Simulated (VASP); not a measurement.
# Ga3Sb (P1) in VASP: notebook

The runs below take Ga3Sb through single point, with PBEsol.

Everything below comes from runs of VASP 6.6.1. Logs are shortened: lines on timing, memory, paths and dates and some standing lists are left out, and cuts for length are marked.

## (1) The cell of the first run

The typed cell holds 4 atoms: a = 5.707 Å, b = 5.657 Å, c = 5.623 Å, α = 135.09°, β = 134.74°, γ = 65.87°.

## (2) Single point, PBEsol

File INCAR:

```
  PREC = Accurate
  ENCUT = 520
  EDIFF = 1E-6
  ISMEAR = 0
  SIGMA = 0.1
  LREAL = False
  LASPH = True
  NELM = 60
  ALGO = Fast
  ISIF = 2
  LWAVE = False
  LCHARG = True
  GGA = PS
  LELF = True
  LVHAR = True
  NBANDS = 30
```

File KPOINTS:

```
regular mesh
0
Gamma
  4 4 4
```

File POSCAR:

```
Ga3Sb
1.0
   -2.1663035178      2.2355012328      4.7837803967
    2.1768057997     -2.1594491492      4.7540546699
    2.1316198708      2.1247655022     -4.7492920627
Ga Sb
3 1
Direct
    0.7334914133      0.2470501042      0.4865546657
    0.2783381382      0.7467488515      0.5360117307
    0.5246407021      0.5064318203      0.0430161733
   -0.0078591349      0.0201597797     -0.0046949989
```

Potentials or basis: VASP PAW PBE potentials, release 64 (Ga_d, Sb).

Command:

```
$ cat potpaw_PBE.64/Ga_d/POTCAR potpaw_PBE.64/Sb/POTCAR > POTCAR
$ mpirun -np 1 vasp_std > vasp.out
```

OUTCAR:

```text
PREC = Accurate
   ENCUT = 520
   EDIFF = 1E-6
   ISMEAR = 0
   LREAL = False
   LASPH = True
   NELM = 60
   ISIF = 2
   GGA = PS

 ion  position               nearest neighbor table
   1  0.733  0.247  0.487-   2 2.89   4 3.12   4 3.19   4 3.26   4 3.33
   2  0.278  0.747  0.536-   1 2.89   4 3.10   4 3.15   4 3.22
   3  0.525  0.506  0.043-   4 2.90   4 2.95   4 3.19   4 3.24
   4  0.992  0.020  0.995-   3 2.90   3 2.95   2 3.10   1 3.12   2 3.15   1 3.19   3 3.19   2 3.22
                             3 3.24   1 3.26   1 3.33

  LATTYP: Found a triclinic cell.
 ALAT       =     4.3085679055
 B/A-ratio  =     1.4113455808
 C/A-ratio  =     1.3129876436
 COS(alpha) =     0.0043264630
 COS(beta)  =     0.3887811374
 COS(gamma) =     0.6970742576

  Lattice vectors:

 A1 = (   4.3084256705,  -0.0346836470,   0.0047626072)
 A2 = (   4.2737420235,   4.3255830880,   0.0392509412)
 A3 = (   2.1768057997,  -2.1594491492,   4.7540546699)

Analysis of symmetry for initial positions (statically):
=====================================================================
 Subroutine PRICEL returns:
 Original cell was already a primitive cell.

 Routine SETGRP: Setting up the symmetry group for a
 triclinic supercell.

 Subroutine GETGRP returns: Found  1 space group operations
 (whereof  1 operations were pure point group operations)
 out of a pool of  2 trial point group operations.

The static configuration has the point symmetry C_1 .

Analysis of symmetry for dynamics (positions and initial velocities):
=====================================================================
 Subroutine PRICEL returns:
 Original cell was already a primitive cell.

 Routine SETGRP: Setting up the symmetry group for a
 triclinic supercell.

 Subroutine GETGRP returns: Found  1 space group operations
 (whereof  1 operations were pure point group operations)
 out of a pool of  2 trial point group operations.

The dynamic configuration has the point symmetry C_1 .

 Subroutine INISYM returns: Found  1 space group operations
 (whereof  1 operations are pure point group operations),
 and found     1 'primitive' translations

----------------------------------------------------------------------------------------

[... 87 lines left out ...]
   PREC   = accura    normal or accurate (medium, high low for compatibility)
   ISTART =      0    job   : 0-new  1-cont  2-samecut
   ICHARG =      2    charge: 1-file 2-atom 10-const
   ISPIN  =      1    spin polarized calculation?
   LNONCOLLINEAR =      F non collinear calculations
   LSORBIT =      F    spin-orbit coupling
   LASPH  =      T    aspherical Exc in radial PAW
   ENCUT  =  520.0 eV  38.22 Ry    6.18 a.u.  10.61 10.52 10.45*2*pi/ulx,y,z
   NELM   =     60;   NELMIN=  2; NELMDL= -5     # of ELM steps
   EDIFF  = 0.1E-05   stopping-criterion for ELM
   LREAL  =      F    real-space projection
   EDIFFG = 0.1E-04   stopping-criterion for IOM
   NSW    =      0    number of steps for IOM
   IBRION =     -1    ionic relax: 0-MD 1-quasi-New 2-CG
   NFREE  =      0    steps in history (QN), initial steepest desc. (CG)
   ISIF   =      2    stress and relaxation
   ISYM   =      2    0-nonsym 1-usesym 2-fastsym
   POTIM  = 0.5000    time-step for ionic-motion
   TEBEG  =    0.0;   TEEND  =   0.0 temperature during run
   PSTRESS=    0.0 pullay stress
   NELECT =      44.0000    total number of electrons
   NUPDOWN=      -1.0000    fix difference up-down
   EMIN   =  10.00;   EMAX   =-10.00  energy-range for DOS
   EFERMI =   0.00;   METHOD = LEGACY
   ISMEAR =     0;   SIGMA  =   0.10  broadening in eV -4-tet -1-fermi 0-gaus
   EFERMI_NEDOS =   21; number of points for ismear=-14 and -15
   IALGO  =     68    algorithm
   IMIX   =      4    mixing-type and parameters
     AMIX     =   0.40;   BMIX     =  1.00
     AMIX_MAG =   1.60;   BMIX_MAG =  1.00
  volume/ion in A,a.u.               =      22.39       151.12
  Fermi-wavevector in a.u.,A,eV,Ry     =   1.291697  2.440953 22.701048  1.668480
  Thomas-Fermi vector in A             =   2.423450
   LORBIT       =      0    0 simple, 1 ext, 2 COOP (PROOUT), +10 PAW based schemes
   GGA     = PS    functional components
   LHFCALC =     F    Hartree Fock is set to
   AEXX    =    0.0000 exact exchange contribution
   IVDW    =     0    specifies the selected vdW correction
   LEPSILON=     F    determine dielectric tensor
   LRPA    =     F    only Hartree local field effects (RPA)
 non-spin polarized calculation
 RMM-DIIS sequential band-by-band and
 Gauss-broadening in eV      SIGMA  =   0.10
  energy-cutoff  :      520.00
  volume of cell :       89.58
 maximum number of plane-waves:      2430
   NGX = 21   NGY = 21   NGZ = 21

 number of electron      44.0000003 magnetization

 Free energy of the ion-electron system (eV)
  ---------------------------------------------------
  ext. energy  EPLUGINS =         0.00000000
  ---------------------------------------------------
  free energy    TOTEN  =       -14.18417943 eV

  energy without entropy =      -14.17322807  energy(sigma->0) =      -14.17870375

 E-fermi :   5.7838     XC(G=0): -10.5366

 val. band max:        5.7717673321   @ k =   0.2500  -0.0000   0.2500
 cond. band min:       5.7905950079   @ k =   0.5000   0.2500   0.2500
 fundamental gap:      0.0188276758
 Fermi energy:         5.7838403800

 k-point     1 :       0.0000    0.0000    0.0000
  band No.  band energies     occupation
      1      -9.2629      2.00000
      2      -9.2029      2.00000
      3      -9.1998      2.00000
      4      -9.1614      2.00000
      5      -9.1570      2.00000
      6      -9.1336      2.00000
[... 781 lines left out ...]
     29      11.0061      0.00000
     30      11.8395      0.00000

 [... further k-points ...]
[... 5 lines left out ...]
  --------------------------------------------------------------------------------------
  -------------------------------------------------------------------------------------
  Total       -1.3957516     -1.6764849     -2.7146009      0.1360374      0.6817063      0.0511614
  in kB      -24.9645102    -29.9857249    -48.5535387      2.4331748     12.1930457      0.9150759
  external PRESSURE =     -34.5012580 kB  Pullay stress =       0.0000000 kB

 VOLUME and BASIS-vectors are now :
 -----------------------------------------------------------------------------
  energy-cutoff  :      520.00
  volume of cell :       89.58
      direct lattice vectors                 reciprocal lattice vectors
    -2.166303518  2.235501233  4.783780397     0.001725930  0.228542630  0.103021359
     2.176805800 -2.159449149  4.754054670     0.231995933  0.001018196  0.104582022
     2.131619871  2.124765502 -4.749292063     0.233967042  0.231221474 -0.002101322

 POSITION                                       TOTAL-FORCE (eV/Angst)
 -----------------------------------------------------------------------------------
     -0.01404      2.14004      2.37256         0.020306      0.122168     -0.040593
      2.16514      0.14856      2.33592        -0.031774     -0.099415      0.009200
      0.05757      0.17062      4.71307        -0.031536     -0.239450      0.038494
      0.01622      4.28919      0.11503         0.043004      0.216697     -0.007102
 -----------------------------------------------------------------------------------
    total drift:                               -0.000664      0.001301     -0.000995

  FREE ENERGIE OF THE ION-ELECTRON SYSTEM (eV)
  ---------------------------------------------------
  free  energy   TOTEN  =       -14.1841794263 eV

  energy  without entropy=      -14.1732280735  energy(sigma->0) =      -14.17870375
```

OSZICAR:

```text
N       E                     dE             d eps       ncg     rms          rms(c)
DAV:   1     0.296689394551E+03    0.29669E+03   -0.20780E+04  2198   0.233E+03
DAV:   2     0.219848764725E+02   -0.27470E+03   -0.26701E+03  2242   0.504E+02
DAV:   3    -0.131276086556E+02   -0.35112E+02   -0.34485E+02  2488   0.136E+02
DAV:   4    -0.142567954982E+02   -0.11292E+01   -0.11229E+01  2550   0.261E+01
DAV:   5    -0.142849826558E+02   -0.28187E-01   -0.28180E-01  2780   0.417E+00    0.247E+00
RMM:   6    -0.142030246890E+02    0.81958E-01   -0.16550E-01  2905   0.395E+00    0.136E+00
RMM:   7    -0.141856402022E+02    0.17384E-01   -0.58769E-02  2996   0.172E+00    0.275E-01
RMM:   8    -0.141841304103E+02    0.15098E-02   -0.66297E-03  3095   0.721E-01    0.595E-02
RMM:   9    -0.141841701590E+02   -0.39749E-04   -0.12403E-03  3608   0.283E-01    0.523E-02
RMM:  10    -0.141841778687E+02   -0.77097E-05   -0.17999E-04  3600   0.937E-02    0.240E-02
RMM:  11    -0.141841790930E+02   -0.12243E-05   -0.34737E-05  3177   0.494E-02    0.352E-03
RMM:  12    -0.141841794263E+02   -0.33325E-06   -0.98230E-06  2719   0.226E-02
   1 F= -.14184179E+02 E0= -.14178704E+02  d E =-.109514E-01
```

Wall time 3.6 min (1 thread of Intel Xeon Platinum 8259CL at 2.50GHz (Skylake/Cascade Lake), shared host); peak memory 0.29 GiB.

Results:

- Free energy: -14.1842 eV
- Pressure: -3.5 GPa
- Largest force: 0.245 eV/Å
- Band gap on the k mesh: zero (band 22 reaches 7.55 eV, above the bottom of band 23 at 3.42 eV)

Forces in eV/Å, atoms in the order of the input:
```
Ga   0.020  0.122 -0.041
Ga  -0.032 -0.099  0.009
Ga  -0.032 -0.239  0.038
Sb   0.043  0.217 -0.007
```

Levels at points of the mesh, in eV from the Fermi level:
```csv
k point,band 20,band 21,band 22,band 23,band 24,band 25
"(0.00, 0.00, 0.00)",-2.14,-1.86,-1.71,-0.42,-0.30,0.81
"(0.50, 0.00, 0.00)",-1.21,-0.88,-0.15,0.79,1.30,2.55
"(0.00, 0.50, 0.00)",-1.23,-0.63,-0.25,0.36,1.31,2.45
"(0.50, 0.50, 0.00)",-4.53,-4.07,-0.78,-0.26,0.17,0.93
"(0.00, 0.00, 0.50)",-4.61,-4.11,-0.74,-0.23,0.35,1.02
"(0.50, 0.00, 0.50)",-1.16,-0.74,-0.26,0.41,1.29,2.43
"(0.00, 0.50, 0.50)",-1.03,-0.65,-0.12,0.20,1.50,2.85
"(0.50, 0.50, 0.50)",-2.94,-2.55,1.77,2.49,2.59,3.74
```

Caveat: the k points lie up to 0.52 Å⁻¹ apart; the PAW data sets were made with another functional, which shifts forces and pressure a little; spin-orbit coupling is left out, which moves the levels of the heavy elements.

## (3) Single point, PBEsol

File INCAR:

```
PREC = Accurate
ENCUT = 520
EDIFF = 1E-7
ISMEAR = 0
SIGMA = 0.1
LREAL = F
LASPH = T
NELM = 100
ALGO = Fast
ISIF = 2
LWAVE = F
LCHARG = T
GGA = PS
LELF = T
LVHAR = T
NBANDS = 30
```

File KPOINTS:

```
regular mesh
0
Gamma
  6 6 6
```

POSCAR is that of step 2.

Potentials or basis: VASP PAW PBE potentials, release 64 (Ga_d, Sb).

Command:

```
$ cat potpaw_PBE.64/Ga_d/POTCAR potpaw_PBE.64/Sb/POTCAR > POTCAR
$ mpirun -np 1 vasp_std > vasp.out
```

It took 12 min on 1 thread of Intel Xeon Platinum 8259CL at 2.50GHz (Skylake/Cascade Lake), shared host; peak memory 0.42 GiB.

It converged, with:

```
Free energy            : -14.1854 eV
Pressure               : -3.0 GPa
Largest force          : 0.331 eV/Å
Band gap on the k mesh : zero (band 22 reaches 7.53 eV, above the bottom of band 23 at 3.97 eV)
```

Forces on the atoms (eV/Å):
```
Ga   0.036  0.197  0.001
Ga  -0.021 -0.181  0.077
Ga  -0.049 -0.327  0.004
Sb   0.034  0.311 -0.082
```

Stress tensor (GPa, compression positive):
```
-2.18  0.78  0.15
 0.78 -2.54  0.75
 0.15  0.75 -4.41
```

Levels at points of the mesh, in eV from the Fermi level:
```csv
k point,band 19,band 20,band 21,band 22,band 23,band 24,band 25,band 26
"(0.00, 0.00, 0.00)",-2.94,-1.98,-1.75,-1.59,-0.26,-0.14,0.96,1.21
"(0.50, 0.00, 0.00)",-4.91,-1.10,-0.74,-0.01,0.94,1.41,2.69,2.88
"(0.00, 0.50, 0.00)",-4.96,-1.11,-0.50,-0.10,0.50,1.42,2.59,2.86
"(0.50, 0.50, 0.00)",-5.07,-4.40,-3.93,-0.65,-0.10,0.31,1.08,6.27
"(0.00, 0.00, 0.50)",-5.21,-4.49,-3.96,-0.61,-0.08,0.49,1.17,6.28
"(0.50, 0.00, 0.50)",-5.01,-1.05,-0.60,-0.12,0.55,1.40,2.57,2.91
"(0.00, 0.50, 0.50)",-5.04,-0.92,-0.52,0.03,0.34,1.62,2.99,3.19
"(0.50, 0.50, 0.50)",-2.89,-2.81,-2.39,1.88,2.63,2.74,3.89,3.94
```

Caveat: the PAW data sets were made with another functional, which shifts forces and pressure a little; spin-orbit coupling is left out, which moves the levels of the heavy elements.
